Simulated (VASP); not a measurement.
# C (P6_3mc) in VASP: notebook

The runs below take C through single point, with PBE.

All numbers are computed with VASP 6.6.1; they aren't measurements. Logs are shortened: lines on timing, memory, paths and dates and some standing lists are left out, and cuts for length are marked.

**1. The cell of the first run**

It takes space group P6_3mc (No. 186, hexagonal). Conventional cell: a = 2.448 Å, b = 2.448 Å, c = 6.729 Å, α = 90.00°, β = 90.00°, γ = 120.00°. C (site symmetry 3m) has 3 C at 1.41 Å within 1.9 Å. Within 1.9 Å of C (site symmetry 3m) lie 3 C at 1.41 Å.

**2. Single point, PBE**

INCAR

```
PREC = Accurate
ENCUT = 600
EDIFF = 1E-6
ISMEAR = -1
SIGMA = 0.1
LREAL = F
LASPH = T
NELM = 120
ALGO = Normal
ISIF = 2
LWAVE = F
LCHARG = F
GGA = PE
NBANDS = 16
GGA_COMPAT = F
```

KPOINTS

```
Automatic mesh
0
Gamma
  11 11 4
```

POSCAR

```
C
1.0
    2.4478463403      0.0000000000      0.0000000000
   -1.2239231701      2.1198943925      0.0000000000
    0.0000000000      0.0000000000      6.7290998584
C
4
Direct
    0.0000000000      0.0000000000      0.0000000000
    0.0000000000      0.0000000000      0.5000000000
    0.3333333333      0.6666666667      0.0050000000
    0.6666666667      0.3333333333      0.5050000000
```

Potentials or basis: VASP PAW PBE potentials, release 64 (C).

On the command line:

```
> cat potpaw_PBE.64/C/POTCAR > POTCAR
> mpirun -np 1 vasp_std > vasp.out
```

OUTCAR:

```text
PREC = Accurate
   ENCUT = 600
   EDIFF = 1E-6
   ISMEAR = -1
   LREAL = F
   LASPH = T
   NELM = 120
   ISIF = 2
   GGA = PE

 ion  position               nearest neighbor table
   1  0.000  0.000  0.000-   3 1.41   3 1.41   3 1.41
   2  0.000  0.000  0.500-   4 1.41   4 1.41   4 1.41
   3  0.333  0.667  0.005-   1 1.41   1 1.41   1 1.41
   4  0.667  0.333  0.505-   2 1.41   2 1.41   2 1.41

  LATTYP: Found a hexagonal cell.
 ALAT       =     2.4478463403
 C/A-ratio  =     2.7489878542

  Lattice vectors:

 A1 = (   2.4478463403,   0.0000000000,   0.0000000000)
 A2 = (  -1.2239231701,   2.1198943925,   0.0000000000)
 A3 = (   0.0000000000,   0.0000000000,   6.7290998584)

Analysis of symmetry for initial positions (statically):
=====================================================================
 Subroutine PRICEL returns:
 Original cell was already a primitive cell.

 Routine SETGRP: Setting up the symmetry group for a
 hexagonal supercell.

 Subroutine GETGRP returns: Found 12 space group operations
 (whereof  6 operations were pure point group operations)
 out of a pool of 24 trial point group operations.

The static configuration has the point symmetry C_3v.
 The point group associated with its full space group is C_6v.

Analysis of symmetry for dynamics (positions and initial velocities):
=====================================================================
 Subroutine PRICEL returns:
 Original cell was already a primitive cell.

 Routine SETGRP: Setting up the symmetry group for a
 hexagonal supercell.

 Subroutine GETGRP returns: Found 12 space group operations
 (whereof  6 operations were pure point group operations)
 out of a pool of 24 trial point group operations.

The dynamic configuration has the point symmetry C_3v.
 The point group associated with its full space group is C_6v.

 Subroutine INISYM returns: Found 12 space group operations
 (whereof  6 operations are pure point group operations),
 and found     1 'primitive' translations

----------------------------------------------------------------------------------------

                                     Primitive cell

  volume of cell :      34.9185

  direct lattice vectors                    reciprocal lattice vectors
     2.447846340  0.000000000  0.000000000     0.408522375  0.235860806  0.000000000
    -1.223923170  2.119894393  0.000000000     0.000000000  0.471721612  0.000000000
     0.000000000  0.000000000  6.729099858     0.000000000  0.000000000  0.148608287

  length of vectors
     2.447846340  2.447843982  6.729099858     0.471721158  0.471721612  0.148608287

  position of ions in fractional coordinates (direct lattice)
     0.000000000  0.000000000  0.000000000
     0.000000000  0.000000000  0.500000000
     0.333333333  0.666666667  0.005000000
     0.666666667  0.333333333  0.505000000

  ion indices of the primitive-cell ions
   primitive index   ion index
                 1           1
                 2           2
                 3           3
                 4           4

----------------------------------------------------------------------------------------

 KPOINTS: Automatic mesh

Automatic generation of k-mesh.
 Grid dimensions read from file:
 generate k-points for:   11   11    4

 Generating k-lattice:

  Cartesian coordinates                     Fractional coordinates (reciprocal lattice)
     0.037138398  0.021441891  0.000000000     0.090909091  0.000000000  0.000000000
     0.000000000  0.042883783  0.000000000     0.000000000  0.090909091  0.000000000
     0.000000000  0.000000000  0.037152072     0.000000000  0.000000000  0.250000000

  Length of vectors
     0.042883742  0.042883783  0.037152072

  Shift w.r.t. Gamma in fractional coordinates (k-lattice)
     0.000000000  0.000000000  0.000000000

 Subroutine IBZKPT returns following result:
 ===========================================

 Found     48 irreducible k-points:

 Following reciprocal coordinates:
            Coordinates               Weight
  0.000000  0.000000  0.000000      1.000000
  0.090909  0.000000  0.000000      6.000000
  0.181818  0.000000  0.000000      6.000000
  0.272727  0.000000  0.000000      6.000000
  0.363636 -0.000000  0.000000      6.000000
  0.454545  0.000000  0.000000      6.000000
[... 16 lines left out ...]
  0.090909  0.090909  0.250000     12.000000
  0.181818  0.090909  0.250000     24.000000
 [... further k-points ...]
   k-points           NKPTS =     48   k-points in BZ     NKDIM =     48   number of bands    NBANDS=     16
   number of dos      NEDOS =    301   number of ions     NIONS =      4
   total plane-waves  NPLWV =  21600
   dimension x,y,z NGX =    20 NGY =   20 NGZ =   54
   dimension x,y,z NGXF=    40 NGYF=   40 NGZF=  108
   ions per type =               4
   NGX,Y,Z   is equivalent  to a cutoff of  13.58, 13.58, 13.34 a.u.
   NGXF,Y,Z  is equivalent  to a cutoff of  27.17, 27.17, 26.68 a.u.
 SYSTEM =  unknown system
   PREC   = accura    normal or accurate (medium, high low for compatibility)
   ISTART =      0    job   : 0-new  1-cont  2-samecut
   ICHARG =      2    charge: 1-file 2-atom 10-const
   ISPIN  =      1    spin polarized calculation?
   LNONCOLLINEAR =      F non collinear calculations
   LSORBIT =      F    spin-orbit coupling
   LASPH  =      T    aspherical Exc in radial PAW
   ENCUT  =  600.0 eV  44.10 Ry    6.64 a.u.   4.89  4.89 13.44*2*pi/ulx,y,z
   NELM   =    120;   NELMIN=  2; NELMDL= -5     # of ELM steps
   EDIFF  = 0.1E-05   stopping-criterion for ELM
   LREAL  =      F    real-space projection
   EDIFFG = 0.1E-04   stopping-criterion for IOM
   NSW    =      0    number of steps for IOM
   IBRION =     -1    ionic relax: 0-MD 1-quasi-New 2-CG
   NFREE  =      0    steps in history (QN), initial steepest desc. (CG)
   ISIF   =      2    stress and relaxation
   ISYM   =      2    0-nonsym 1-usesym 2-fastsym
   POTIM  = 0.5000    time-step for ionic-motion
   TEBEG  =    0.0;   TEEND  =   0.0 temperature during run
   PSTRESS=    0.0 pullay stress
   NELECT =      16.0000    total number of electrons
   NUPDOWN=      -1.0000    fix difference up-down
   EMIN   =  10.00;   EMAX   =-10.00  energy-range for DOS
   EFERMI =   0.00;   METHOD = LEGACY
   ISMEAR =    -1;   SIGMA  =   0.10  broadening in eV -4-tet -1-fermi 0-gaus
   EFERMI_NEDOS =   21; number of points for ismear=-14 and -15
   IALGO  =     38    algorithm
   IMIX   =      4    mixing-type and parameters
     AMIX     =   0.40;   BMIX     =  1.00
     AMIX_MAG =   1.60;   BMIX_MAG =  1.00
  volume/ion in A,a.u.               =       8.73        58.91
  Fermi-wavevector in a.u.,A,eV,Ry     =   1.262108  2.385037 21.672932  1.592916
  Thomas-Fermi vector in A             =   2.395533
   LORBIT       =      0    0 simple, 1 ext, 2 COOP (PROOUT), +10 PAW based schemes
   GGA     = PE    functional components
   LHFCALC =     F    Hartree Fock is set to
   AEXX    =    0.0000 exact exchange contribution
   IVDW    =     0    specifies the selected vdW correction
   LEPSILON=     F    determine dielectric tensor
   LRPA    =     F    only Hartree local field effects (RPA)
 non-spin polarized calculation
  energy-cutoff  :      600.00
  volume of cell :       34.92
 maximum number of plane-waves:      1190
 NGX is ok and might be reduce to    20

 number of electron      16.0000002 magnetization

 Free energy of the ion-electron system (eV)
  ---------------------------------------------------
  ext. energy  EPLUGINS =         0.00000000
  ---------------------------------------------------
  free energy    TOTEN  =       -36.82312703 eV

  energy without entropy =      -36.82289433  energy(sigma->0) =      -36.82301068

 E-fermi :   4.8169     XC(G=0): -10.3477

 val. band max:        4.2094848550   @ k =   0.3636   0.2727   0.0000
 cond. band min:       5.4806135544   @ k =   0.3636   0.2727   0.2500
 fundamental gap:      1.2711286994
 Fermi energy:         4.8169197401

 k-point     1 :       0.0000    0.0000    0.0000
  band No.  band energies     occupation
      1     -15.0359      2.00000
      2     -14.7452      2.00000
      3      -3.8589      2.00000
      4      -1.9312      2.00000
      5       1.7784      2.00000
      6       1.7784      2.00000
[... 8 lines left out ...]
     15      16.3336      0.00000
     16      16.6180      0.00000

 k-point     2 :       0.0909    0.0000    0.0000
  band No.  band energies     occupation
      1     -14.8363      2.00000
      2     -14.5490      2.00000
      3      -3.6158      2.00000
      4      -1.7036      2.00000
      5       0.9951      2.00000
      6       1.0290      2.00000
[... 8 lines left out ...]
     15      15.6438      0.00000
     16      15.9573      0.00000

 k-point     3 :       0.1818    0.0000    0.0000
  band No.  band energies     occupation
      1     -14.2401      2.00000
      2     -13.9632      2.00000
      3      -2.8931      2.00000
      4      -1.0438      2.00000
      5      -0.9134      2.00000
      6      -0.8553      2.00000
[... 8 lines left out ...]
     15      16.2589      0.00000
     16      16.3054      0.00000

 k-point     4 :       0.2727    0.0000    0.0000
  band No.  band energies     occupation
      1     -13.2557      2.00000
      2     -12.9960      2.00000
      3      -3.3134      2.00000
      4      -3.2101      2.00000
      5      -1.7113      2.00000
      6      -0.5156      2.00000
[... 8 lines left out ...]
     15      19.2012      0.00000
     16      19.2439      0.00000
[... 324 lines left out ...]
 k-point    22 :       0.4545    0.0000    0.2500
  band No.  band energies     occupation
      1     -10.2174      2.00000
      2     -10.0778      2.00000
      3      -7.9514      2.00000
      4      -7.8382      2.00000
      5      -1.6301      2.00000
      6      -1.5933      2.00000
[... 8 lines left out ...]
     15      18.4936      0.00000
     16      20.0548      0.00000

 k-point    23 :       0.0909    0.0909    0.2500
  band No.  band energies     occupation
      1     -14.3994      2.00000
      2     -14.2014      2.00000
      3      -2.8965      2.00000
      4      -1.5807      2.00000
      5      -0.1874      2.00000
      6      -0.1652      2.00000
[... 8 lines left out ...]
     15      15.0818      0.00000
     16      15.1299      0.00000

 k-point    24 :       0.1818    0.0909    0.2500
  band No.  band energies     occupation
      1     -13.6110      2.00000
      2     -13.4226      2.00000
      3      -2.1455      2.00000
      4      -2.1020      2.00000
      5      -1.9383      2.00000
      6      -0.6822      2.00000
[... 8 lines left out ...]
     15      16.7840      0.00000
     16      16.9071      0.00000

 [... further k-points ...]
[... 5 lines left out ...]
  --------------------------------------------------------------------------------------
  -------------------------------------------------------------------------------------
  Total        2.0631824      2.0631771      0.6183334      0.0000000      0.0000000      0.0000000
  in kB       94.6657429     94.6654997     28.3712172      0.0000000      0.0000000      0.0000000
  external PRESSURE =      72.5674866 kB  Pullay stress =       0.0000000 kB

 VOLUME and BASIS-vectors are now :
 -----------------------------------------------------------------------------
  energy-cutoff  :      600.00
  volume of cell :       34.92
      direct lattice vectors                 reciprocal lattice vectors
     2.447846340  0.000000000  0.000000000     0.408522375  0.235860806  0.000000000
    -1.223923170  2.119894393  0.000000000     0.000000000  0.471721612  0.000000000
     0.000000000  0.000000000  6.729099858     0.000000000  0.000000000  0.148608287

 POSITION                                       TOTAL-FORCE (eV/Angst)
 -----------------------------------------------------------------------------------
      0.00000      0.00000      0.00000         0.000000      0.000000      0.560919
      0.00000      0.00000      3.36455        -0.000000      0.000000      0.560919
     -0.00000      1.41326      0.03365        -0.000000      0.000000     -0.560919
      1.22392      0.70663      3.39820         0.000000     -0.000000     -0.560919
 -----------------------------------------------------------------------------------
    total drift:                                0.000000      0.000000      0.000041

  FREE ENERGIE OF THE ION-ELECTRON SYSTEM (eV)
  ---------------------------------------------------
  free  energy   TOTEN  =       -36.8231270296 eV

  energy  without entropy=      -36.8228943305  energy(sigma->0) =      -36.82301068
```

Run time: 26 s. Hardware: 1 thread of Intel Xeon 8481C, shared host; peak memory 0.16 GiB.

What came out:

```
Free energy   : -36.8231 eV
Pressure      : 7.3 GPa
Largest force : 0.561 eV/Å
```

Forces on the atoms (eV/Å):
```
C    0.000  0.000  0.561
C    0.000  0.000  0.561
C    0.000  0.000 -0.561
C    0.000  0.000 -0.561
```

Caveat: the stress differs along the axes, from 3 to 9 GPa; this functional lacks dispersion, which binds layers or chains, so the pressure and a relaxed spacing across them are unreliable.

**3. Single point, PBE**

This run uses another cell than the first one, of 9.45 Å³/atom.

INCAR

```
SYSTEM = C
PREC = Accurate ; ENCUT = 600
EDIFF = 1E-6 ; ISMEAR = -1
SIGMA = 0.1 ; LREAL = .False.
LASPH = .True. ; NELM = 120
ALGO = Normal ; ISIF = 2
LWAVE = .False. ; LCHARG = .True.
GGA = PE ; LELF = .True.
LVHAR = .True. ; NBANDS = 16
GGA_COMPAT = .False.
```

KPOINTS

```
Automatic mesh
0
Gamma
  11 11 4
  0 0 0
```

POSCAR

```
C
1.0
    2.5131528077      0.0000000000      0.0000000000
   -1.2565764039      2.1764513798      0.0000000000
    0.0000000000      0.0000000000      6.9086265444
C
4
Direct
    0.0000000000      0.0000000000      0.0000000000
    0.0000000000      0.0000000000      0.5000000000
    0.3333333333      0.6666666667      0.0050000000
    0.6666666667      0.3333333333      0.5050000000
```

Potentials or basis: VASP PAW PBE potentials, release 64 (C).

On the command line:

```
> cat potpaw_PBE.64/C/POTCAR > POTCAR
> mpirun -np 1 vasp_std > vasp.out
```

Run time: 25 s. Hardware: 1 thread of Intel Xeon (Emerald Rapids), shared host; peak memory 0.16 GiB.

It converged, with:

| Quantity | Value |
| --- | --- |
| Free energy | -36.7671 eV |
| Pressure | -13.2 GPa |
| Largest force | 0.577 eV/Å |

Forces in eV/Å, atoms in the order of the input:
```
C    0.000  0.000  0.577
C    0.000  0.000  0.577
C    0.000  0.000 -0.577
C    0.000  0.000 -0.577
```

Stress tensor (GPa, compression positive):
```
-20.86   0.00   0.00
  0.00 -20.85   0.00
  0.00   0.00   2.00
```

Caveat: the stress differs along the axes, from -21 to 2 GPa; this functional lacks dispersion, which binds layers or chains, so the pressure and a relaxed spacing across them are unreliable.

**4. Single point, PBE**

This run uses another cell than the first one, of 9.21 Å³/atom.

INCAR

```
PREC = Accurate
ENCUT = 600
EDIFF = 1E-6
ISMEAR = -1
SIGMA = 0.1
LREAL = False
LASPH = True
NELM = 120
ALGO = Normal
ISIF = 2
LWAVE = False
LCHARG = False
GGA = PE
NBANDS = 16
GGA_COMPAT = False
```

KPOINTS

```
regular mesh
0
Gamma
  11 11 4
```

POSCAR

```
C
1.0
    2.4917632359      0.0000000000      0.0000000000
   -1.2458816180      2.1579274910      0.0000000000
    0.0000000000      0.0000000000      6.8498268712
C
4
Direct
    0.0000000000      0.0000000000      0.0000000000
    0.0000000000      0.0000000000      0.5000000000
    0.3333333333      0.6666666667      0.0050000000
    0.6666666667      0.3333333333      0.5050000000
```

On the command line:

```
> cat potpaw_PBE.64/C/POTCAR > POTCAR
> mpirun -np 1 vasp_std > vasp.out
```

Wall time 25 s (1 thread of Intel Xeon 8481C, shared host); peak memory 0.16 GiB.

Results (log left out):

```
Free energy   : -36.8259 eV
Pressure      : -7.2 GPa
Largest force : 0.573 eV/Å
```

Forces on the atoms (eV/Å):
```
C    0.000  0.000  0.573
C    0.000  0.000  0.573
C    0.000  0.000 -0.573
C    0.000  0.000 -0.573
```

Stress tensor (GPa, compression positive):
```
-11.95   0.00   0.00
  0.00 -11.95   0.00
  0.00   0.00   2.25
```

Caveat: the stress differs along the axes, from -12 to 2 GPa; this functional lacks dispersion, which binds layers or chains, so the pressure and a relaxed spacing across them are unreliable.

**5. The runs side by side**

```tsv
cell	pressure (GPa)	largest force (eV/Å)
a = 2.448, b = 2.448, c = 6.729 Å, angles 90.0, 90.0, 120.0°, 4 atoms	7.3	0.56
a = 2.513, b = 2.513, c = 6.909 Å, angles 90.0, 90.0, 120.0°, 4 atoms	-13.2	0.58
a = 2.492, b = 2.492, c = 6.850 Å, angles 90.0, 90.0, 120.0°, 4 atoms	-7.2	0.57
```

Alike in all rows: task single point; level PBE; potentials or basis VASP PAW PBE potentials, release 64 (C); no spin polarisation; k mesh 11 × 11 × 4; cutoff (eV) 600; smearing fermi-dirac 0.1 eV.

Caveats: this functional lacks dispersion, which binds layers or chains, so the pressure and a relaxed spacing across them are unreliable; the stress differs along the axes, from 3 to 9 GPa (at least some runs); the stress differs along the axes, from -21 to 2 GPa (at least some runs); the stress differs along the axes, from -12 to 2 GPa (at least some runs).

Absolute energies hang on the potentials; compare differences alone.
